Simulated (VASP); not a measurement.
# Ti2Cd (I4/mmm) in VASP: notebook, part 2 of 2

VASP 6.6.1. The steps go on from the part before.

**3. Electric field gradients, LDA**

Contents of INCAR:

```
PREC     = Accurate       # precision mode
ENCUT    = 400            # plane-wave cutoff, eV
EDIFF    = 1E-8           # SCF threshold, eV
ISMEAR   = -1             # smearing method
SIGMA    = 0.08           # smearing width, eV
LREAL    = F              # projectors in reciprocal space
LASPH    = T              # aspherical terms in the spheres
NELM     = 120            # most SCF steps
ALGO     = Normal         # electronic algorithm
ISIF     = 2              # what is computed and relaxed
LWAVE    = F              # write WAVECAR
LCHARG   = F              # write CHGCAR
GGA      = CA             # functional
LEFG     = T            
NBANDS   = 25             # bands
GGA_COMPAT= F
```

Contents of KPOINTS:

```
Automatic mesh
0
Gamma
  16 16 16
```

Contents of POSCAR:

```
Ti2Cd
1.0
   -1.4325000000      1.4325000000      6.7100000000
    1.4325000000     -1.4325000000      6.7100000000
    1.4325000000      1.4325000000     -6.7100000000
Ti Cd
2 1
Direct
    0.3240000000      0.3240000000      0.0000000000
    0.6760000000      0.6760000000      0.0000000000
    0.0000000000      0.0000000000      0.0000000000
```

Potentials or basis: VASP PAW LDA potentials, release 64 (Ti_sv, Cd).

Run with:

```
> cat potpaw_LDA.64/Ti_sv/POTCAR potpaw_LDA.64/Cd/POTCAR > POTCAR
> mpirun -np 1 vasp_std > vasp.out
```

OUTCAR:

```text
PREC = Accurate
   ENCUT = 400
   EDIFF = 1E-8
   ISMEAR = -1
   LREAL = F
   LASPH = T
   NELM = 120
   ISIF = 2
   GGA = CA

 ion  position               nearest neighbor table
   1  0.324  0.324  0.000-   2 2.84   2 2.84   2 2.84   2 2.84   3 3.11   3 3.11   3 3.11   3 3.11

   2  0.676  0.676  0.000-   1 2.84   1 2.84   1 2.84   1 2.84   3 3.11   3 3.11   3 3.11   3 3.11

   3  0.000  0.000  0.000-   2 3.11   2 3.11   2 3.11   1 3.11   1 3.11   1 3.11   2 3.11   1 3.11

  LATTYP: Found a body centered tetragonal cell.
 ALAT       =     2.8650000000
 C/A-ratio  =     4.6841186736

  Lattice vectors:

 A1 = (  -1.4325000000,   1.4325000000,   6.7100000000)
 A2 = (   1.4325000000,  -1.4325000000,   6.7100000000)
 A3 = (   1.4325000000,   1.4325000000,  -6.7100000000)

Analysis of symmetry for initial positions (statically):
=====================================================================
 Subroutine PRICEL returns:
 Original cell was already a primitive cell.

 Routine SETGRP: Setting up the symmetry group for a
 body centered tetragonal supercell.

 Subroutine GETGRP returns: Found 16 space group operations
 (whereof 16 operations were pure point group operations)
 out of a pool of 16 trial point group operations.

The static configuration has the point symmetry D_4h.

Analysis of symmetry for dynamics (positions and initial velocities):
=====================================================================
 Subroutine PRICEL returns:
 Original cell was already a primitive cell.

 Routine SETGRP: Setting up the symmetry group for a
 body centered tetragonal supercell.

[... 159 lines left out ...]
 Fermi energy:         6.0800702544

 k-point     1 :       0.0000    0.0000    0.0000
  band No.  band energies     occupation
      1     -50.0830      2.00000
      2     -49.9721      2.00000
      3     -26.8427      2.00000
      4     -26.5256      2.00000
      5     -26.5256      2.00000
      6     -26.4592      2.00000
[... 661 lines left out ...]
     24       8.8587      0.00000
     25       9.1390      0.00000

 [... further k-points ...]
[... 5 lines left out ...]
  --------------------------------------------------------------------------------------
  -------------------------------------------------------------------------------------
  Total       -2.9549514     -2.9549514     -2.8920226      0.0000000     -0.0000000      0.0000000
  in kB      -85.9585649    -85.9585649    -84.1279848      0.0000000     -0.0000000      0.0000000
  external PRESSURE =     -85.3483715 kB  Pullay stress =       0.0000000 kB

 VOLUME and BASIS-vectors are now :
 -----------------------------------------------------------------------------
  energy-cutoff  :      400.00
  volume of cell :       55.08
      direct lattice vectors                 reciprocal lattice vectors
    -1.432500000  1.432500000  6.710000000     0.000000000  0.349040140  0.074515648
     1.432500000 -1.432500000  6.710000000     0.349040140  0.000000000  0.074515648
     1.432500000  1.432500000 -6.710000000     0.349040140  0.349040140  0.000000000

 POSITION                                       TOTAL-FORCE (eV/Angst)
 -----------------------------------------------------------------------------------
      0.00000      0.00000      4.34808        -0.000000     -0.000000     -0.255833
      0.00000      0.00000      9.07192         0.000000      0.000000      0.255833
      0.00000      0.00000      0.00000        -0.000000     -0.000000      0.000000
 -----------------------------------------------------------------------------------
    total drift:                                0.000000     -0.000000     -0.000000

  FREE ENERGIE OF THE ION-ELECTRON SYSTEM (eV)
  ---------------------------------------------------
  free  energy   TOTEN  =       -18.8652086756 eV

  energy  without entropy=      -18.8167197021  energy(sigma->0) =      -18.84096419

 Electric field gradients (V/A^2)
---------------------------------------------------------------------
 ion       V_xx      V_yy      V_zz      V_xy      V_xz      V_yz
---------------------------------------------------------------------
   1       1.271     1.271    -2.542    -0.000     0.000     0.000
   2       1.271     1.271    -2.542    -0.000     0.000     0.000
   3      46.058    46.058   -92.117    -0.002    -0.001    -0.001
---------------------------------------------------------------------

 Electric field gradients after diagonalization (V/A^2)
 (convention: |V_zz| > |V_xx| > |V_yy|)
----------------------------------------------------------------------
 ion       V_xx      V_yy      V_zz     asymmetry (V_yy - V_xx)/ V_zz
----------------------------------------------------------------------
   1       1.271     1.271    -2.542       0.000
   2       1.271     1.271    -2.542       0.000
   3      46.060    46.057   -92.117       0.000
----------------------------------------------------------------------

           NMR quadrupolar parameters

 Cq : quadrupolar parameter    Cq=e*Q*V_zz/h
 eta: asymmetry parameters     (V_yy - V_xx)/ V_zz
 Q  : nuclear electric quadrupole moment in mb (millibarn)
----------------------------------------------------------------------
 ion       Cq(MHz)       eta       Q (mb)
----------------------------------------------------------------------
   1      -0.006       0.000       1.000
   2      -0.006       0.000       1.000
   3      -0.223       0.000       1.000
----------------------------------------------------------------------
```

OSZICAR:

```text
N       E                     dE             d eps       ncg     rms          rms(c)
DAV:   1     0.371048618511E+03    0.37105E+03   -0.16676E+04 17746   0.145E+03
DAV:   2     0.160035919868E+02   -0.35505E+03   -0.34729E+03 18106   0.450E+02
DAV:   3    -0.195318505227E+02   -0.35535E+02   -0.35053E+02 31874   0.126E+02
DAV:   4    -0.214948412509E+02   -0.19630E+01   -0.19551E+01 20439   0.266E+01
DAV:   5    -0.216070826726E+02   -0.11224E+00   -0.11222E+00 27119   0.448E+00    0.119E+01
DAV:   6    -0.189914651426E+02    0.26156E+01   -0.88858E+00 20971   0.265E+01    0.410E+00
DAV:   7    -0.188705657885E+02    0.12090E+00   -0.11175E+00 23534   0.566E+00    0.275E+00
DAV:   8    -0.188662527142E+02    0.43131E-02   -0.87112E-02 26543   0.290E+00    0.954E-01
DAV:   9    -0.188649424240E+02    0.13103E-02   -0.27069E-02 22204   0.141E+00    0.178E-01
DAV:  10    -0.188651679789E+02   -0.22555E-03   -0.35837E-03 23201   0.522E-01    0.943E-02
DAV:  11    -0.188651948269E+02   -0.26848E-04   -0.46159E-04 24942   0.168E-01    0.414E-02
DAV:  12    -0.188652098751E+02   -0.15048E-04   -0.34272E-05 24705   0.378E-02    0.239E-02
DAV:  13    -0.188652086999E+02    0.11752E-05   -0.17372E-05 25700   0.278E-02    0.310E-03
DAV:  14    -0.188652086773E+02    0.22632E-07   -0.63703E-07 21958   0.542E-03    0.768E-04
DAV:  15    -0.188652086756E+02    0.16926E-08   -0.71585E-08 25242   0.172E-03
   1 F= -.18865209E+02 E0= -.18840964E+02  d E =-.484890E-01
```

stdout:

```text
POSCAR found type information on POSCAR TiCd
 POSCAR found :  2 types and       3 ions
 scaLAPACK will be used
 LDA part: xc-table for (Slater(with rela. corr.)+CA(PZ))
 , standard interpolation
 POSCAR, INCAR and KPOINTS ok, starting setup
 FFT: planning ... GRIDC
 FFT: planning ... GRID_SOFT
 FFT: planning ... GRID
 WAVECAR not read
 entering main loop
ion   1

ion   2

ion   3
```

It took 29 min on 1 thread of Oxide Virtual Turin-like, shared host; peak memory 0.45 GiB.

What came out:

```
Free energy                             : -18.8652 eV
Pressure                                : -8.5 GPa
Largest force                           : 0.256 eV/Å
Band gap on the k mesh                  : zero (bands 18 and 19 overlap by 0.59 eV)
Largest electric field gradient by atom : Ti -2.5; Cd -92.1 V/Å²
```

Forces on the atoms (eV/Å):
```
Ti   0.000  0.000 -0.256
Ti   0.000  0.000  0.256
Cd   0.000  0.000  0.000
```

Electric field gradients, principal values (V/Å²):
| atom | least | middle | greatest (by size) |
| --- | --- | --- | --- |
| 1 Ti | 1.271 | 1.271 | -2.542 |
| 2 Ti | 1.271 | 1.271 | -2.542 |
| 3 Cd | 46.057 | 46.060 | -92.117 |

Caveat: the cell stands under tension; without QUAD_EFG the Cq values of the log hold for a quadrupole moment of 1 mb, not for the nuclei.
